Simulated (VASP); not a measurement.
Crystal: SiO2.

```
Si O
1.0
    -2.38194    2.38194    3.75644
     2.38194   -2.38194    3.75644
     2.38194    2.38194   -3.75644
Si O
2 4
Direct
  0.00000 0.00000 0.00000
  0.75000 0.25000 0.50000
  0.99838 0.62500 0.87338
  0.37500 0.24838 0.37338
  0.75162 0.12500 0.12662
  0.87500 0.00162 0.62662
```

| Quantity | Value |
| --- | --- |
| Program | VASP 6.6.1 |
| Task | relaxation of cell and atoms |
| Functional | PBEsol |
| Potentials or basis | VASP PAW PBE potentials, release 64 (Si, O) |
| Cutoff | 600 eV |
| k mesh | 8 × 8 × 8 |
| Occupations | gaussian, width 0.05 eV |
| Spin | no spin polarisation |

At the start: pressure -0.2 GPa; volume 14.21 Å³/atom.

Q: How do energy, volume and symmetry change on relaxing?

A: Over 21 steps the energy falls by 8.0 meV/atom and the volume is 15.30 Å³/atom (+7.7 %); space group I-42d (No. 122, to 0.1 Å) before and after.

Step by step:
```
step  energy change (eV)  largest force (eV/Å)  pressure (GPa)  volume (Å³)
   1              0.0000                0.1052           -0.25        85.25
   2             -0.0063                0.0300            0.80        84.98
   3             -0.0079                0.0351            1.72        84.74
   4             -0.0106                0.0220            1.59        84.88
   5             -0.0171                0.0168            1.18        85.30
   6             -0.0240                0.0913            0.36        86.13
   7             -0.0244                0.1147            0.06        86.40
   8             -0.0256                0.1073            0.13        86.52
   9             -0.0289                0.0850            0.28        86.87
  10             -0.0340                0.0461            0.59        87.57
  11             -0.0394                0.0192            1.07        88.97
  12             -0.0413                0.0071            0.64        89.39
  13             -0.0430                0.0659           -0.32        90.35
  14             -0.0438                0.0612           -0.34        90.52
  15             -0.0457                0.0498           -0.38        91.03
  16             -0.0473                0.0357           -0.48        92.06
  17             -0.0475                0.0299            0.42        91.60
  18             -0.0478                0.0012            0.02        91.80
  19             -0.0478                0.0006            0.02        91.81
  20             -0.0478                0.0002            0.01        91.81
  21             -0.0479                0.0001           -0.01        91.81
```

Final structure:
```
CELL_PARAMETERS angstrom
-2.50215 2.50215 3.66625
2.50215 -2.50215 3.66625
2.50215 2.50215 -3.66625
ATOMIC_POSITIONS crystal
Si 0.00000 0.00000 0.00000
Si 0.75000 0.25000 0.50000
O 0.96878 0.62500 0.84378
O 0.37500 0.21878 0.34378
O 0.78122 0.12500 0.15622
O 0.87500 0.03122 0.65622
```

Caveat: the PAW data sets were made with another functional, which shifts forces and pressure a little.

The PBEsol cell relaxation behind this (6 atoms in its input) took 25 min of wall time on one MPI rank of Intel Xeon Platinum 8488C (Sapphire Rapids). Launch command: `mpirun -np 1 vasp_std > vasp.out`. The host was shared with other jobs, which can slow a run.
